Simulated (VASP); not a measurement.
A run of VASP 6.6.1:

The input INCAR:

```
SYSTEM = Fe2O3
PREC = Accurate
ENCUT = 600
EDIFF = 1E-6
ISMEAR = -1
SIGMA = 0.05
LREAL = .False.
LASPH = .True.
NELM = 200
ALGO = Normal
ISIF = 2
LWAVE = .False.
LCHARG = .False.
ISPIN = 2
MAGMOM = 3 3 3 3 0 0 0 0 0 0
LORBIT = 11
LMAXMIX = 4
GGA = B5
ALDAX = 1.0
AGGAX = 1.0
AGGAC = 1.0
ALDAC = 0.0
IVDW = 12
VDW_S6 = 1.0
VDW_S8 = 2.6996
VDW_A1 = 0.4298
VDW_A2 = 4.2359
NBANDS = 49
GGA_COMPAT = .False.
```

File KPOINTS:

```
Automatic mesh
0
Gamma
  7 7 7
  0 0 0
```

POSCAR

```
Fe2O3
1.0
    2.3953039705      1.3829293922      4.4299055186
   -2.3953039705      1.3829293922      4.4299055186
    0.0000000000     -2.7658587844      4.4299055186
Fe O
4 6
Direct
    0.3460766046      0.3460766046      0.3460766046
    0.1539233954      0.1539233954      0.1539233954
    0.6539233954      0.6539233954      0.6539233954
    0.8460766046      0.8460766046      0.8460766046
    0.5634527567      0.2500000000      0.9365472433
    0.2500000000      0.9365472433      0.5634527567
    0.9365472433      0.5634527567      0.2500000000
    0.4365472433      0.7500000000      0.0634527567
    0.7500000000      0.0634527567      0.4365472433
    0.0634527567      0.4365472433      0.7500000000
```

Potentials or basis: VASP PAW PBE potentials, release 64 (Fe, O).

Launch:

```console
$ cat potpaw_PBE.64/Fe/POTCAR potpaw_PBE.64/O/POTCAR > POTCAR
$ mpirun -np 1 vasp_std > vasp.out
```

Hardware: 1 thread of AMD EPYC 9R14 (Zen 4), with other jobs on the host.

**Question.** Estimate the wall time of this run.

**Answer.** Wall time 8.9 min on 1 thread of AMD EPYC 9R14 (Zen 4) (shared host), peak memory 0.51 GiB. Counts: scf iterations 17, k points 44.
